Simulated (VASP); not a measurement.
A run of VASP 6.6.1:

The input POSCAR:

```
GaP4
1.0
    0.0000000000      4.9512643819      4.9512643819
    4.9512643819      0.0000000000      4.9512643819
    4.9512643819      4.9512643819      0.0000000000
Ga P
1 4
Direct
    0.5000000000      0.5000000000      0.5000000000
    0.6698406307      0.9904781080      0.6698406307
    0.6698406307      0.6698406307      0.6698406307
    0.9904781080      0.6698406307      0.6698406307
    0.6698406307      0.6698406307      0.9904781080
```

Contents of INCAR.step1:

```
PREC = Accurate
ENCUT = 520
EDIFF = 1E-6
ISMEAR = 0
SIGMA = 0.1
LREAL = F
LASPH = T
NELM = 80
ALGO = Normal
ISIF = 2
LWAVE = F
LCHARG = T
GGA = PE
NBANDS = 24
```

KPOINTS.step1

```
Automatic mesh
0
Gamma
  8 8 8
```

Contents of INCAR.step2:

```
PREC = Accurate
ENCUT = 520
EDIFF = 1E-6
ISMEAR = -5
SIGMA = 0.1
LREAL = F
LASPH = T
NELM = 80
ALGO = Normal
ISIF = 2
LWAVE = F
LCHARG = F
GGA = PE
LORBIT = 11
NBANDS = 24
NEDOS = 1001
ICHARG = 11
```

Contents of KPOINTS.step2:

```
Automatic mesh
0
Gamma
  12 12 12
```

Potentials or basis: VASP PAW PBE potentials, release 64 (Ga_d, P).

The run is started by

```sh
$ cat potpaw_PBE.64/Ga_d/POTCAR potpaw_PBE.64/P/POTCAR > POTCAR
$ cp INCAR.step1 INCAR
$ cp KPOINTS.step1 KPOINTS
$ mpirun -np 1 vasp_std > vasp.out
$ cp INCAR.step2 INCAR
$ cp KPOINTS.step2 KPOINTS
$ mpirun -np 1 vasp_std > vasp.out
```

Hardware: 1 thread of Intel(R) Xeon(R) 6975P-C (Granite Rapids), with other jobs on the host.

Problem. Estimate the wall time of this run.

Solution. It took 5.9 min on 1 thread of Intel(R) Xeon(R) 6975P-C (Granite Rapids), on a shared host, peak memory 0.61 GiB. Counts: k points 72.
